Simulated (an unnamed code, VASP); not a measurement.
Two plane-wave programs on CoW3

The input INCAR:

```
PREC = Accurate
ENCUT = 520
EDIFF = 1E-6
ISMEAR = 0
SIGMA = 0.15
LREAL = False
LASPH = True
NELM = 60
ALGO = Fast
ISIF = 2
LWAVE = False
LCHARG = False
GGA = PS
NBANDS = 34
```

Contents of KPOINTS:

```
regular mesh
0
Gamma
  12 12 12
```

POSCAR

```
CoW3
1.0
    3.8582449849      0.0000000000      0.0000000000
    0.0000000000      3.8582449849      0.0000000000
    0.0000000000      0.0000000000      3.8582449849
Co W
1 3
Direct
    0.0000000000      0.0000000000     -0.1295926003
    0.0000000000      0.5000000000      0.5000000000
    0.5000000000      0.0000000000      0.5000000000
    0.5000000000      0.5000000000      0.0000000000
```

Input for the unnamed code:

```yaml
crystal:
  lattice:
    - [3.8582449849, 0.0, 0.0]
    - [0.0, 3.8582449849, 0.0]
    - [0.0, 0.0, 3.8582449849]
  atoms:
    - { symbol: Co, position: [0.0, 0.0, -0.1295926003] }
    - { symbol: W, position: [0.0, 0.5, 0.5] }
    - { symbol: W, position: [0.5, 0.0, 0.5] }
    - { symbol: W, position: [0.5, 0.5, 0.0] }
basis:
  ecutwfc: 420
kpoints:
  mp_grid: { grid: [12, 12, 12] }
hamiltonian:
  xc: pbesol
scf:
  occupations: { method: gaussian, width: 0.15 }
output:
  forces: true
  stress: true
  eigenvalues: true
```

Change from the starting cell: all Co atoms moved -0.500 Å, as atom 1 along Cartesian [0 0 1].

Alike in both runs: task single point; functional PBEsol; k mesh 12 × 12 × 12; occupations gaussian, width 0.15 eV; no spin polarisation.

```csv
,VASP,unnamed code
version,VASP 6.6.1,unnamed code
potentials or method,"VASP PAW PBE potentials, release 64 (Co, W_sv)","scalar-relativistic, plane waves, PAW"
plane-wave cutoff (eV),520,420
valence electrons in the cell,51,59
```

VASP gave:

* gap on the k mesh at the Fermi level (eV): none
* pressure (GPa): 12.2
* traceless stress, the component that is largest in VASP (GPa): -7.52
* rms of the force components (eV/Å): 1.224

Question: Estimate the unnamed code's values.

Answer: gap on the k mesh at the Fermi level (eV): none; pressure (GPa): 11.4; traceless stress, the component that is largest in VASP (GPa): -7.44; rms of the force components (eV/Å): 1.211.

VASP's potentials were made for PBE, not for PBEsol. Atom by atom the forces differ by 0.014 eV/Å (rms over components). A gap of «none» marks a metal or a gap that the smearing closes. VASP's potentials hold 51 valence electrons a cell and the unnamed code's 59, so a difference there can come from the potentials and not from the codes.

Neither program's run includes spin-orbit coupling.

Cost of the runs:

|  | unnamed code | VASP |
| --- | --- | --- |
| wall time | 15 s | not given |
| run on | 1 thread | 1 core |
| processor | Intel Xeon 6975P-C (Granite Rapids) | Intel Xeon Platinum 8259CL (Skylake/Cascade Lake) |
| launch command | `dft run input.yaml --threads 1 --pin off --max-ram 2560MiB --backend cpu --events-out ev --progress --plain --runs-dir out` | `mpirun -np 1 vasp_std > vasp.out` |

Each run was timed once on a host shared with other jobs, which can slow it. A time includes anything else that the run computed. The unnamed code was a development build. These times show the scale of the cost.
